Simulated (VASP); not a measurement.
Set up this calculation in VASP 6.6.1, as the native input.

* Task: single point
* Functional: PBE
* Dispersion: D3(BJ)
* Potentials or basis: VASP PAW PBE potentials, release 64 (Pb_d, Se)
* Cutoff: 520 eV
* k mesh: 10 × 10 × 10
* Occupations: gaussian, width 0.03 eV
* Spin: no spin polarisation
* Dipole correction: no
* Further INCAR settings: ALGO = Normal; EDIFF = 1e-06; NBANDS = 17

The structure of PbSe lies in POSCAR:

```
PbSe
1.0
   -0.3373796071      3.3201220427      3.0670873374
    3.3201220427     -0.3373796071      3.0670873374
    2.9827424356      2.9827424356      0.0000000000
Pb Se
1 1
Direct
    0.0000000000      0.0000000000      0.0000000000
    0.5000000000      0.5000000000      0.5000000000
```

These files were run (other wordings do the same):

INCAR

```
SYSTEM = PbSe
PREC = Accurate
ENCUT = 520
EDIFF = 1E-6
ISMEAR = 0
SIGMA = 0.03
LREAL = .False.
LASPH = .True.
NELM = 60
ALGO = Normal
ISIF = 2
LWAVE = .False.
LCHARG = .False.
GGA = PE
IVDW = 12
NBANDS = 17
```

KPOINTS

```
regular mesh
0
Gamma
  10 10 10
  0 0 0
```

Potentials or basis: VASP PAW PBE potentials, release 64 (Pb_d, Se).

The run is started by

```console
$ cat potpaw_PBE.64/Pb_d/POTCAR potpaw_PBE.64/Se/POTCAR > POTCAR
$ mpirun -np 1 vasp_std > vasp.out
```

It gave:

```json
{
  "Pressure": "-4.9 GPa",
  "Band gap on the k mesh": "zero (bands 10 and 11 overlap by 0.14 eV)",
  "Dispersion energy per atom": "-0.339 eV"
}
```

Caveat: the cell stands under tension; semilocal functionals underestimate gaps, and a narrow one can read as zero; spin-orbit coupling is left out, which moves the levels of the heavy elements.

Run time: 75 s on 1 thread of Intel(R) Xeon(R) 6975P-C (Granite Rapids), with other jobs on the host, peak memory 0.35 GiB.
